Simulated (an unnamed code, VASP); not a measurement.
# SnS3: VASP beside the unnamed code

```
Sn S
1.0
     0.00000    3.33638    3.33638
     3.33638    0.00000    3.33638
     3.33638    3.33638    0.00000
Sn S
1 3
Direct
  0.50000 0.50000 0.50000
  0.00000 0.00000 0.00000
  0.25000 0.25000 0.25000
  0.75000 0.75000 0.75000
```

Alike in both runs: functional PBE; k mesh 12 × 12 × 12; occupations gaussian, width 0.1 eV; no spin polarisation.

The unnamed code relaxed the structure, and its values are those at the end. VASP's run is a single point on that final structure, the one shown.

|  | VASP | unnamed code |
| --- | --- | --- |
| version | VASP 6.6.1 | unnamed code |
| potentials or method | VASP PAW PBE potentials, release 64 (Sn_d, S) | scalar-relativistic, plane waves, PAW |
| plane-wave cutoff (eV) | 500 | 420 |
| valence electrons in the cell | 32 | 32 |

VASP gave:

```
gap on the k mesh at the Fermi level (eV) : none
pressure (GPa)                            : -0.1
```

**Question.** What did the unnamed code give for the same quantities?

**Answer.** gap on the k mesh at the Fermi level (eV): none; pressure (GPa): 0.0.

A gap of «none» marks a metal or a gap that the smearing closes. The functional is the same, so the differences come from potentials, cutoffs and numerics.

Cost of the runs:

|  | VASP | unnamed code |
| --- | --- | --- |
| wall time | not given | 59 s |
| run on | 1 core | 1 thread |
| processor | Intel Xeon 8259CL | Intel Xeon at 2.5 GHz (Skylake/Cascade Lake) |
| launch command | `mpirun -np 1 vasp_std > vasp.out` | `dft run input.yaml --threads 1 --pin off --max-ram 2560MiB --backend cpu --events-out ev --progress --plain --runs-dir out` |

Each time is that of a single run on a host shared with other jobs, which can slow it. The unnamed code's time covers its whole relaxation, of 4 steps. The unnamed code was a development build. These times show the scale of the cost.
